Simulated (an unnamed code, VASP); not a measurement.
**Two plane-wave programs on TiC**

POSCAR

```
TiC
1.0
    0.0000000000      2.1640000000      2.3533500000
    2.1640000000      0.0000000000      2.3533500000
    2.1640000000      2.1640000000      0.0000000000
Ti C
1 1
Direct
    0.0000000000      0.0000000000      0.0000000000
    0.5000000000      0.5000000000      0.5000000000
```

INCAR.step1

```
SYSTEM = TiC
  ALGO = Normal
  EDIFF = 1E-4
  ENCUT = 520
  GGA = PE
  ISMEAR = 0
  LASPH = .True.
  LCHARG = .False.
  LREAL = .False.
  LWAVE = .True.
  NBANDS = 15
  NELM = 80
  PREC = Accurate
  SIGMA = 0.15
```

The input INCAR.step2:

```
SYSTEM = TiC
  ALGO = Normal
  EDIFF = 1E-7
  ENCUT = 520
  ISIF = 2
  ISMEAR = 0
  ISTART = 1
  LASPH = .True.
  LCHARG = .True.
  LELF = .True.
  LMIXTAU = .True.
  LREAL = .False.
  LVHAR = .True.
  LWAVE = .False.
  METAGGA = R2SCAN
  NBANDS = 15
  NELM = 80
  PREC = Accurate
  SIGMA = 0.15
```

KPOINTS

```
k-points
0
Gamma
  18 18 18
  0 0 0
```

Input for the unnamed code:

```yaml
crystal:
  lattice:
    - [0.0, 2.164, 2.35335]
    - [2.164, 0.0, 2.35335]
    - [2.164, 2.164, 0.0]
  atoms:
    - { symbol: Ti, position: [0.0, 0.0, 0.0] }
    - { symbol: C, position: [0.5, 0.5, 0.5] }
basis:
  ecutwfc: 500
kpoints:
  mp_grid: { grid: [18, 18, 18] }
hamiltonian:
  xc: r2scan
scf:
  occupations: { method: gaussian, width: 0.15 }
output:
  forces: true
  stress: true
  eigenvalues: true
```

Change from the starting cell: strain +0.0875 x Voigt [0, 0, 1, 0, 0, 0], atoms carried along.

Alike in both runs: task single point; functional r2SCAN; k mesh 18 × 18 × 18; occupations gaussian, width 0.15 eV; no spin polarisation.

```csv
,VASP,unnamed code
version,VASP 6.6.1,unnamed code
potentials or method,"VASP PAW PBE potentials, release 64 (Ti_sv, C)","scalar-relativistic, plane waves, PAW"
plane-wave cutoff (eV),520,500
valence electrons in the cell,16,16
```

```csv
,VASP,unnamed code,unnamed code less VASP
gap on the k mesh at the Fermi level (eV),none,none,-
pressure (GPa),-15.1,-15.9,-0.75
"traceless stress, the component that is largest in VASP (GPa)",-12.91,-12.58,+0.324
```

VASP's potentials were made for PBE, not for r2SCAN. A gap of «none» marks a metal or a gap that the smearing closes. With one functional, cell and mesh, what is left measures potentials, basis and numerics.

Time and hardware:

|  | unnamed code | VASP |
| --- | --- | --- |
| wall time | 11 s | not given |
| run on | 1 thread | 1 core |
| processor | Intel Xeon at 2.7 GHz | Intel Xeon Platinum 8259CL (Skylake/Cascade Lake) |
| launch command | `dft run input.yaml --threads 1 --pin off --max-ram 2560MiB --backend cpu --events-out ev --progress --plain --runs-dir out` | `mpirun -np 1 vasp_std > vasp.out` |

Each time is that of a single run on a host shared with other jobs, which can slow it. A run may also have computed things that aren't shown. The unnamed code was a development build. These times show the scale of the cost.
